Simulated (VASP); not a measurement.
A run of VASP 6.6.1 is set up as follows.

Contents of INCAR:

```
  ALGO = Normal
  EDIFF = 1E-7
  EDIFFG = -0.03
  ENCUT = 520
  GGA = PS
  IBRION = 2
  ISIF = 2
  ISMEAR = 0
  KPAR = 2
  LASPH = T
  LCHARG = F
  LREAL = Auto
  LWAVE = F
  NELECT = 136.0
  NELM = 60
  NSW = 60
  PREC = Accurate
  SIGMA = 0.02
```

File KPOINTS:

```
Automatic mesh
0
Gamma
  2 2 2
  0.5 0.5 0.5
```

Contents of POSCAR:

```
NbSi31
1.0
    5.4338340902     -5.4338340902      5.4338340902
   -5.4338340902      5.4338340902      5.4338340902
   -5.4338340902     -5.4338340902     -5.4338340902
Nb Si
1 31
Direct
    0.2500000000      0.0000000000      0.5000000000
    0.5013765429      0.0000000000      0.2466789628
    0.7500000000      0.0000000000      0.0000000000
   -0.0033210372      0.2513765429      0.5000000000
    0.2500000000      0.2513765429      0.2466789628
   -0.0033210372      0.0000000000      0.7513765429
    0.7500000000      0.5000000000      0.5000000000
    0.5033210372      0.2533210372      0.0046975801
    0.7546975801      0.2533210372      0.7533210372
   -0.0013765429      0.4953024199      0.2486234571
    0.5013765429      0.7466789628      0.5000000000
    0.2500000000      0.5000000000      0.0000000000
    0.7453024199      0.7486234571      0.2486234571
    0.5033210372      0.5046975801      0.7533210372
   -0.0013765429      0.7486234571     -0.0046975801
    0.2500000000      0.7466789628      0.7513765429
    0.2500000000      0.0000000000      0.7647744540
    0.5147744540      0.0000000000      0.5000000000
    0.7508181556      0.0000000000      0.2487446873
    0.0020734683      0.2512553127      0.7512553127
    0.2500000000      0.2647744540      0.5000000000
   -0.0012553127      0.0000000000      0.0008181556
    0.7491818444      0.4991818444      0.7479265317
    0.5012553127      0.2512553127      0.2520734683
    0.7491818444      0.2479265317     -0.0008181556
   -0.0012553127      0.5008181556      0.5000000000
    0.5012553127      0.7520734683      0.7512553127
    0.2500000000      0.5008181556      0.2487446873
    0.7508181556      0.7487446873      0.5000000000
    0.4979265317      0.4991818444     -0.0008181556
   -0.0147744540      0.7352255460      0.2352255460
    0.2500000000      0.7487446873      0.0008181556
```

Potentials or basis: VASP PAW PBE potentials, release 64 (Nb_sv, Si).

Run with:

```console
$ cat potpaw_PBE.64/Nb_sv/POTCAR potpaw_PBE.64/Si/POTCAR > POTCAR
$ mpirun -np 4 vasp_std > vasp.out
```

Estimate the energy gained by relaxing.

0.3 meV/atom.

The path:
```csv
step,energy change (eV),largest force (eV/Å),pressure (GPa)
1,0.0000,0.1542,-1.00
2,-0.0079,0.0630,-1.04
3,-0.0080,0.0532,-1.04
4,-0.0096,0.0274,-1.05
```

Caveat: the cell carries a net charge on a neutralising background, which shifts energy and pressure; the cell is charged against a uniform background, so pressure and absolute levels hang on convention; the PAW data sets were made with another functional, which shifts forces and pressure a little.

Timing: the PBEsol relaxation behind this (32 atoms in its input) took 2.8 min of wall time on 4 MPI ranks of Intel Xeon 6975P-C (Granite Rapids). The host was shared with other jobs, which can slow a run.
